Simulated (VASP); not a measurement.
# Si (P6/mmm) in VASP: elastic constants with LDA

Aim: the elastic constants of Si with LDA.

Everything below comes from runs of VASP 6.6.1. Logs are shortened: lines on timing, memory, paths and dates and some standing lists are left out, and cuts for length are marked.

## (1) The cell of the first run

It takes space group P6/mmm (No. 191, hexagonal). The conventional cell has a = 2.527 Å, b = 2.527 Å, c = 2.373 Å, α = 90.00°, β = 90.00°, γ = 120.00°. Within 3.1 Å of Si (site symmetry 6/mmm) lie 8 Si at 2.37 to 2.53 Å.

## (2) Elastic constants, LDA

INCAR reads:

```
PREC = Accurate
ENCUT = 600
EDIFF = 1E-8
ISMEAR = -1
SIGMA = 0.1
LREAL = F
LASPH = T
NELM = 100
ALGO = Normal
ISIF = 3
LWAVE = F
LCHARG = F
IBRION = 6
NFREE = 2
POTIM = 0.015
NSW = 1
```

KPOINTS reads:

```
Automatic mesh
0
Gamma
  20 20 18
```

POSCAR reads:

```
Si
1.0
    2.5270000000      0.0000000000      0.0000000000
   -1.2635000000      2.1884462000      0.0000000000
    0.0000000000      0.0000000000      2.3730000000
Si
1
Direct
    0.0000000000      0.0000000000      0.0000000000
```

Potentials or basis: VASP PAW LDA potentials, release 64 (Si).

The run is started by

```
$ cat potpaw_LDA.64/Si/POTCAR > POTCAR
$ mpirun -np 1 vasp_std > vasp.out
```

OUTCAR:

```text
PREC = Accurate
   ENCUT = 600
   EDIFF = 1E-8
   ISMEAR = -1
   LREAL = F
   LASPH = T
   NELM = 100
   ISIF = 3
   IBRION = 6
   NFREE = 2
   POTIM = 0.015
   NSW = 1

 ion  position               nearest neighbor table
   1  0.000  0.000  0.000-

  LATTYP: Found a hexagonal cell.
 ALAT       =     2.5270000000
 C/A-ratio  =     0.9390581717

  Lattice vectors:

 A1 = (   2.5270000000,   0.0000000000,   0.0000000000)
 A2 = (  -1.2635000000,   2.1884462000,   0.0000000000)
 A3 = (   0.0000000000,   0.0000000000,   2.3730000000)

Analysis of symmetry for initial positions (statically):
=====================================================================
 Subroutine PRICEL returns:
 Original cell was already a primitive cell.

 Routine SETGRP: Setting up the symmetry group for a
 hexagonal supercell.

 Subroutine GETGRP returns: Found 24 space group operations
 (whereof 24 operations were pure point group operations)
 out of a pool of 24 trial point group operations.

The static configuration has the point symmetry D_6h.

Analysis of symmetry for dynamics (positions and initial velocities):
=====================================================================
 Subroutine PRICEL returns:
 Original cell was already a primitive cell.

 Routine SETGRP: Setting up the symmetry group for a
 hexagonal supercell.

 Subroutine GETGRP returns: Found 24 space group operations
 (whereof 24 operations were pure point group operations)
 out of a pool of 24 trial point group operations.

The dynamic configuration has the point symmetry D_6h.

 Subroutine INISYM returns: Found 24 space group operations
 (whereof 24 operations are pure point group operations),
 and found     1 'primitive' translations

----------------------------------------------------------------------------------------

                                     Primitive cell

  volume of cell :      13.1232

  direct lattice vectors                    reciprocal lattice vectors
     2.527000000  0.000000000  0.000000000     0.395726157  0.228472603  0.000000000
    -1.263500000  2.188446200  0.000000000     0.000000000  0.456945206  0.000000000
     0.000000000  0.000000000  2.373000000     0.000000000  0.000000000  0.421407501

  length of vectors
     2.527000000  2.527000004  2.373000000     0.456945207  0.456945206  0.421407501

  position of ions in fractional coordinates (direct lattice)
     0.000000000  0.000000000  0.000000000

  ion indices of the primitive-cell ions
   primitive index   ion index
                 1           1

----------------------------------------------------------------------------------------

 KPOINTS: Automatic mesh

Automatic generation of k-mesh.
 Grid dimensions read from file:
 generate k-points for:   20   20   18

 Generating k-lattice:

  Cartesian coordinates                     Fractional coordinates (reciprocal lattice)
     0.019786308  0.011423630  0.000000000     0.050000000  0.000000000  0.000000000
     0.000000000  0.022847260  0.000000000     0.000000000  0.050000000  0.000000000
     0.000000000  0.000000000  0.023411528     0.000000000  0.000000000  0.055555556

  Length of vectors
     0.022847260  0.022847260  0.023411528

  Shift w.r.t. Gamma in fractional coordinates (k-lattice)
     0.000000000  0.000000000  0.000000000

 Subroutine IBZKPT returns following result:
 ===========================================

[... 81 lines left out ...]
  volume of cell :       13.12
 maximum number of plane-waves:       450
   NGX = 11   NGY = 11   NGZ =  9

--------------------------------------- Ionic step        1  -------------------------------------------

 number of electron       4.0000000 magnetization

 Free energy of the ion-electron system (eV)
  ---------------------------------------------------
  ext. energy  EPLUGINS =         0.00000000
  ---------------------------------------------------
  free energy    TOTEN  =        -5.68119034 eV

  energy without entropy =       -5.67066772  energy(sigma->0) =       -5.67592903

------------------------ aborting loop because EDIFF is reached ----------------------------------------

  FORCE on cell =-STRESS in cart. coord.  units (eV):
  Direction    XX          YY          ZZ          XY          YZ          ZX
  --------------------------------------------------------------------------------------
  -------------------------------------------------------------------------------------
  Total        1.2452341      1.2452341      1.3470429      0.0000000      0.0000000      0.0000000
  in kB      152.0277007    152.0277013    164.4573015      0.0000000      0.0000000      0.0000000
  external PRESSURE =     156.1709012 kB  Pullay stress =       0.0000000 kB
[... 86 lines left out ...]
  FREE ENERGIE OF THE ION-ELECTRON SYSTEM (eV)
  ---------------------------------------------------
  free  energy   TOTEN  =        -5.6595967127 eV

  energy  without entropy=       -5.6490295570  energy(sigma->0) =       -5.65431313

[... ionic steps 4 to 14 ...]

--------------------------------------- Ionic step       15  -------------------------------------------

 number of electron       4.0000000 magnetization

------------------------ aborting loop because EDIFF is reached ----------------------------------------
[... 65 lines left out ...]
--------------------------------------- Ionic step       17  -------------------------------------------

 number of electron       4.0000000 magnetization

 Free energy of the ion-electron system (eV)
  ---------------------------------------------------
  ext. energy  EPLUGINS =         0.00000000
  ---------------------------------------------------
  free energy    TOTEN  =        -5.68119014 eV

  energy without entropy =       -5.67066753  energy(sigma->0) =       -5.67592884

 E-fermi :  11.1956     XC(G=0): -11.6016

 val. band max:       11.1896482207   @ k =   0.3500   0.2000   0.5000
 cond. band min:      11.2102193289   @ k =   0.3500   0.2000   0.4444
 fundamental gap:      0.0205711081
 Fermi energy:        11.1955996454

 k-point     1 :       0.0000    0.0000    0.0000
  band No.  band energies     occupation
      1      -3.9380      2.00000
      2      18.8007      0.00000
      3      19.9986      0.00000
      4      22.6111      0.00000
      5      22.6111      0.00000
      6      23.8490      0.00000
[... 199 lines left out ...]
 k-point    24 :       0.2500    0.1000    0.0000
  band No.  band energies     occupation
      1      -1.0188      2.00000
      2      10.4392      1.99896
      3      14.5406      0.00000
      4      21.6631      0.00000
      5      22.4207      0.00000
      6      26.2805      0.00000

 [... further k-points ...]
[... 5 lines left out ...]
  --------------------------------------------------------------------------------------
  -------------------------------------------------------------------------------------
  Total        1.2452508      1.2452508      1.3470464      0.0000000     -0.0000000      0.0000000
  in kB      152.0297466    152.0297472    164.4577280      0.0000000     -0.0000000      0.0000000
  external PRESSURE =     156.1724073 kB  Pullay stress =       0.0000000 kB
[... 16 lines left out ...]
  FREE ENERGIE OF THE ION-ELECTRON SYSTEM (eV)
  ---------------------------------------------------
  free  energy   TOTEN  =        -5.6811901424 eV

  energy  without entropy=       -5.6706675345  energy(sigma->0) =       -5.67592884

 INTERNAL STRAIN TENSORS FROM STRAINED CELLS
 ============================================

 INTERNAL STRAIN TENSOR FOR ION    1 for displacements in x,y,z  (eV/Angst):
          X           Y           Z          XY          YZ          ZX
  --------------------------------------------------------------------------------
  x     0.00000    -0.00000    -0.00000    -0.00000     0.00000     0.00000
  y     0.00000     0.00000     0.00000     0.00000     0.00000     0.00000
  z     0.00000     0.00000     0.00000     0.00000     0.00000     0.00000

 INTERNAL STRAIN TENSORS FROM DISPLACED ATOMS
 ============================================

 INTERNAL STRAIN TENSOR FOR ION    1 for displacements in x,y,z  (eV/Angst):
          X           Y           Z          XY          YZ          ZX
  --------------------------------------------------------------------------------
  x     0.00000     0.00000     0.00000     0.00000     0.00000     0.00000
  y     0.00000     0.00000     0.00000     0.00000     0.00000     0.00000
  z     0.00000     0.00000     0.00000     0.00000     0.00000     0.00000

 Eigenvectors and eigenvalues of the dynamical matrix
 ----------------------------------------------------

   1 f/i=    0.000000 THz     0.000000 2PiTHz    0.000000 cm-1     0.000000 meV
             X         Y         Z           dx          dy          dz
      0.000000  0.000000  0.000000     0.000000    0.000000    1.000000

   2 f/i=    0.000000 THz     0.000000 2PiTHz    0.000000 cm-1     0.000000 meV
             X         Y         Z           dx          dy          dz
      0.000000  0.000000  0.000000    -1.000000    0.000000    0.000000

   3 f/i=    0.000000 THz     0.000000 2PiTHz    0.000000 cm-1     0.000000 meV
             X         Y         Z           dx          dy          dz
      0.000000  0.000000  0.000000    -0.000000   -1.000000    0.000000

--------------------------------------------------------------------------------------------------------

 ELASTIC MODULI CONTR FROM IONIC RELAXATION (kBar)
 Direction    XX          YY          ZZ          XY          YZ          ZX
 --------------------------------------------------------------------------------
 XX           0.0000      0.0000      0.0000      0.0000      0.0000      0.0000
 YY           0.0000      0.0000      0.0000      0.0000      0.0000      0.0000
 ZZ           0.0000      0.0000      0.0000      0.0000      0.0000      0.0000
 XY           0.0000      0.0000      0.0000      0.0000      0.0000      0.0000
 YZ           0.0000      0.0000      0.0000      0.0000      0.0000      0.0000
 ZX           0.0000      0.0000      0.0000      0.0000      0.0000      0.0000
 --------------------------------------------------------------------------------

 TOTAL ELASTIC MODULI (kBar)
 Direction    XX          YY          ZZ          XY          YZ          ZX
 --------------------------------------------------------------------------------
 XX        2910.2143   1199.3624    604.4480      0.0000      0.0000      0.0000
 YY        1199.3624   2910.2143    604.4480      0.0000      0.0000      0.0000
 ZZ         604.4480    604.4480   4472.5857      0.0000      0.0000      0.0000
 XY          -0.0000      0.0000      0.0000    855.4260      0.0000      0.0000
 YZ           0.0000      0.0000      0.0000      0.0000    893.9664      0.0000
 ZX           0.0000      0.0000      0.0000      0.0000      0.0000    893.9664
 --------------------------------------------------------------------------------
```

Wall time 7.6 min (1 thread of Intel Xeon Platinum 8488C (Sapphire Rapids), shared host); peak memory 0.4 GiB.

What came out:

| Item | Value |
| --- | --- |
| Voigt bulk modulus | 184 GPa |

Elastic tensor in Voigt notation (GPa, in the Cartesian axes of the cell as first typed):
```
306 135  76   0   0   0
135 306  76   0   0   0
 76  76 464   0   0   0
  0   0   0  89   0   0
  0   0   0   0  89   0
  0   0   0   0   0  86
```

Clamped-ion elastic tensor (GPa):
```
306 135  76   0   0   0
135 306  76   0   0   0
 76  76 464   0   0   0
  0   0   0  89   0   0
  0   0   0   0  89   0
  0   0   0   0   0  86
```

Pressure term: the pressures along x, y and z are 15.2, 15.2 and 16.4 GPa, from OUTCAR's first "in kB" line. With IBRION = 6, VASP's tables follow a convention in which the nine constants of the upper-left block (C11, C12, …, C33) lack the cell's pressure, while stability, moduli and sound speeds follow from the slopes of stress against strain, which include it. So each of those nine had the mean of the pressures along its two axes added, and the others, such as C44, are unchanged. For a stress that isn't hydrostatic this is approximate, and the constants may still be off by about 1.2 GPa. That makes C11 306 GPa in place of 291, and the Voigt bulk modulus 184 GPa in place of 168. The table in the OUTCAR excerpt is as VASP printed it.

Caveat: the cell is under stress, which shifts elastic constants.
